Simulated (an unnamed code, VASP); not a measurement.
MgSn6N: VASP beside the unnamed code

Contents of INCAR:

```
  ALGO = Normal
  EDIFF = 1E-7
  EDIFFG = -0.08
  ENCUT = 600
  GGA = PE
  IBRION = 2
  ISIF = 3
  ISMEAR = 0
  LASPH = True
  LCHARG = False
  LREAL = False
  LWAVE = False
  NELM = 100
  NSW = 36
  PREC = Accurate
  SIGMA = 0.2
```

File KPOINTS:

```
k-points
0
Gamma
  3 3 3
```

POSCAR

```
MgSn6N
1.0
    6.1000000000      0.0000000000      0.0000000000
   -3.0500000000      5.2827549600      0.0000000000
    0.0000000000      0.0000000000      5.7700000000
Mg Sn N
1 6 1
Direct
    0.3333333300      0.6666666700      0.5000000000
    0.0000000000      0.6800000000      0.7900000000
    0.3200000000      0.3200000000      0.7900000000
    0.0000000000      0.3200000000      0.2100000000
    0.6800000000      0.6800000000      0.2100000000
    0.3200000000      0.0000000000      0.2100000000
    0.6800000000      0.0000000000      0.7900000000
    0.0000000000      0.0000000000      0.0000000000
```

Input for the unnamed code:

```yaml
crystal:
  lattice:
    - [6.1, 0.0, 0.0]
    - [-3.05, 5.28275496, 0.0]
    - [0.0, 0.0, 5.77]
  atoms:
    - { symbol: Mg, position: [0.33333333, 0.66666667, 0.5] }
    - { symbol: Sn, position: [0.0, 0.68, 0.79] }
    - { symbol: Sn, position: [0.32, 0.32, 0.79] }
    - { symbol: Sn, position: [0.0, 0.32, 0.21] }
    - { symbol: Sn, position: [0.68, 0.68, 0.21] }
    - { symbol: Sn, position: [0.32, 0.0, 0.21] }
    - { symbol: Sn, position: [0.68, 0.0, 0.79] }
    - { symbol: "N", position: [0.0, 0.0, 0.0] }
basis:
  ecutwfc: 420
kpoints:
  mp_grid: { grid: [3, 3, 3] }
hamiltonian:
  xc: pbe
scf:
  occupations: { method: gaussian, width: 0.2 }
  lower_state_search: "off"
output:
  forces: true
  stress: true
  eigenvalues: true
relax:
  adjacent_minimum: "off"
  f_tol: 0.08
  max_steps: 16
  cell: { stress_tol: 0.8 }
```

Alike in both runs: task relaxation of cell and atoms; functional PBE; k mesh 3 × 3 × 3; occupations gaussian, width 0.2 eV; no spin polarisation.

```csv
,VASP,unnamed code
version,VASP 6.6.1,unnamed code
potentials or method,"VASP PAW PBE potentials, release 64 (Mg, Sn_d, N)","scalar-relativistic, plane waves, PAW"
plane-wave cutoff (eV),600,420
valence electrons in the cell,91,99
```

```csv
,VASP,unnamed code,unnamed code less VASP
"gap on the k mesh at the Fermi level, each at its own relaxed structure (eV)",none,none,-
relaxed volume (Å³/atom),25.63,25.31,-0.322
relaxed length of the cell vector where the two differ most in proportion (Å),6.776,6.737,-0.0386
```

A gap of «none» marks a metal or a gap that the smearing closes. VASP's potentials hold 91 valence electrons a cell and the unnamed code's 99, so a difference there can come from the potentials and not from the codes.

The k mesh is coarse, so the values compare programs but aren't converged.

Cost of the runs:

|  | VASP | unnamed code |
| --- | --- | --- |
| wall time | not given | 111 s |
| run on | 1 core | 1 thread |
| processor | AMD EPYC 9R45 (Zen 5) | Arm Neoverse V1 |
| launch command | `mpirun -np 1 vasp_std > vasp.out` | `dft run input.yaml --threads 1 --pin off --max-ram 2560MiB --backend cpu --events-out ev --progress --plain --runs-dir out` |

Each run was timed once on a host shared with other jobs, which can slow it. The unnamed code's time covers its whole relaxation, of 12 steps. The unnamed code was a development build. These times show the scale of the cost.
